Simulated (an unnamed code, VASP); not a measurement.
# SiO2 in VASP and in the unnamed code

File INCAR:

```
SYSTEM = SiO2
ALGO = Normal
EDIFF = 1E-6
ENCUT = 520
ISIF = 2
ISMEAR = 0
LASPH = .TRUE.
LCHARG = .TRUE.
LELF = .TRUE.
LREAL = .FALSE.
LVHAR = .TRUE.
LWAVE = .FALSE.
NBANDS = 25
NELM = 60
PREC = Accurate
SIGMA = 0.05
```

The input KPOINTS:

```
k-points
0
G
  6 6 10
  0 0 0
```

Contents of POSCAR:

```
SiO2
1.0
    3.9634002722      0.0000000000      0.0000000000
    0.0000000000      3.9634002722      0.0000000000
    0.0000000000      0.0000000000      2.8314531545
Si O
2 4
Direct
    0.5000000000      0.5000000000      0.5000000000
    0.0000000000      0.0000000000      0.0000000000
    0.6944252994      0.6944252994      0.0000000000
    0.1944252994      0.8055747006      0.5000000000
    0.3055747006      0.3055747006      0.0000000000
    0.8055747006      0.1944252994      0.5000000000
```

Input for the unnamed code:

```yaml
crystal:
  lattice:
    - [3.9634002722, 0.0, 0.0]
    - [0.0, 3.9634002722, 0.0]
    - [0.0, 0.0, 2.8314531545]
  atoms:
    - { symbol: Si, position: [0.5, 0.5, 0.5] }
    - { symbol: Si, position: [0.0, 0.0, 0.0] }
    - { symbol: O, position: [0.6944252994, 0.6944252994, 0.0] }
    - { symbol: O, position: [0.1944252994, 0.8055747006, 0.5] }
    - { symbol: O, position: [0.3055747006, 0.3055747006, 0.0] }
    - { symbol: O, position: [0.8055747006, 0.1944252994, 0.5] }
basis:
  ecutwfc: 520.0
kpoints:
  mp_grid: { grid: [6, 6, 10] }
hamiltonian:
  xc: lda
  pseudopotentials: { kind: paw, paw: { folder: soft_1 } }
scf:
  occupations: { method: gaussian, width: 0.05 }
output:
  forces: true
  stress: true
  eigenvalues: true
```

Alike in both runs: task single point; functional LDA; k mesh 6 × 6 × 10; occupations gaussian, width 0.05 eV; no spin polarisation.

|  | VASP | unnamed code |
| --- | --- | --- |
| version | VASP 6.6.1 | unnamed code |
| potentials or method | VASP PAW LDA potentials, release 64 (Si, O), cutoff 520 eV | scalar-relativistic, plane waves, PAW |
| valence electrons in the cell | 32 | 32 |

|  | VASP | unnamed code | unnamed code less VASP |
| --- | --- | --- | --- |
| gap on the k mesh at the Fermi level (eV) | 5.20 | 5.25 | +0.048 |
| least direct gap on the mesh (eV) | 5.20 | 5.25 | +0.048 |
| pressure (GPa) | 10.5 | 9.4 | -1.14 |
| traceless stress, the component that is largest in VASP (GPa) | -31.78 | -31.88 | -0.107 |
| rms of the force components (eV/Å) | 0.269 | 0.276 | +0.0069 |

LDA's correlation is that of Perdew and Zunger in VASP and of Perdew and Wang (1992) in the unnamed code. Atom by atom the forces differ by 0.007 eV/Å (rms over components).

Run times:

|  | VASP | unnamed code |
| --- | --- | --- |
| wall time | not given | 4.5 s |
| run on | 1 core | 2 threads |
| processor | Intel Xeon 6975P-C | Arm Neoverse N1 |
| launch command | `mpirun -np 1 vasp_std > vasp.out` | `dft run input.yaml --threads 2 --pin off --max-ram 4096MiB --backend cpu --events-out ev --progress --plain --runs-dir out` |

Each time is that of a single run on a shared host, so it is rough. A run may also have computed things that aren't shown. The unnamed code was a development build. These times show the scale of the cost.
